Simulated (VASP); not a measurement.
Wanted: the native input for a VASP 6.6.1 run.

```
Task                   : single point
Functional             : PBEsol
Potentials or basis    : VASP PAW PBE potentials, release 64 (Cr_pv)
Cutoff                 : 520 eV
k mesh                 : 26 × 26 × 26
Occupations            : fermi-dirac, width 0.1 eV
Spin                   : no spin polarisation
Dipole correction      : no
Further INCAR settings : ALGO = Normal; EDIFF = 1e-06; NBANDS = 12
```

The structure of Cr lies in POSCAR:

```
Cr
1.0
   -1.4074230060      1.4074230060      1.4074230060
    1.4074230060     -1.4074230060      1.4074230060
    1.4074230060      1.4074230060     -1.4074230060
Cr
1
Direct
    0.0000000000      0.0000000000      0.0000000000
```

The input as run:

INCAR

```
SYSTEM = Cr
PREC     = Accurate       ! precision mode
ENCUT    = 520            ! plane-wave cutoff, eV
EDIFF    = 1E-6           ! SCF threshold, eV
ISMEAR   = -1             ! smearing method
SIGMA    = 0.1            ! smearing width, eV
LREAL    = .FALSE.        ! projectors in reciprocal space
LASPH    = .TRUE.         ! aspherical terms in the spheres
NELM     = 100            ! most SCF steps
ALGO     = Normal         ! electronic algorithm
ISIF     = 2              ! what is computed and relaxed
LWAVE    = .FALSE.        ! write WAVECAR
LCHARG   = .TRUE.         ! write CHGCAR
GGA      = PS             ! functional
LELF     = .TRUE.         ! ELF
LVHAR    = .TRUE.       
NBANDS   = 12             ! bands
```

KPOINTS

```
Automatic mesh
0
G
  26 26 26
  0 0 0
```

Potentials or basis: VASP PAW PBE potentials, release 64 (Cr_pv).

Run with:

```console
$ cat potpaw_PBE.64/Cr_pv/POTCAR > POTCAR
$ mpirun -np 1 vasp_std > vasp.out
```

It gave:

```
Pressure               : -0.6 GPa
Band gap on the k mesh : zero (band 6 reaches 13.93 eV, above the bottom of band 7 at 10.38 eV)
```

Caveat: the PAW data sets were made with another functional, which shifts forces and pressure a little; the run has no spin polarisation.

Wall time 24 s on 1 thread of Intel(R) Xeon(R) 6975P-C (Granite Rapids) (shared host), peak memory 0.17 GiB.
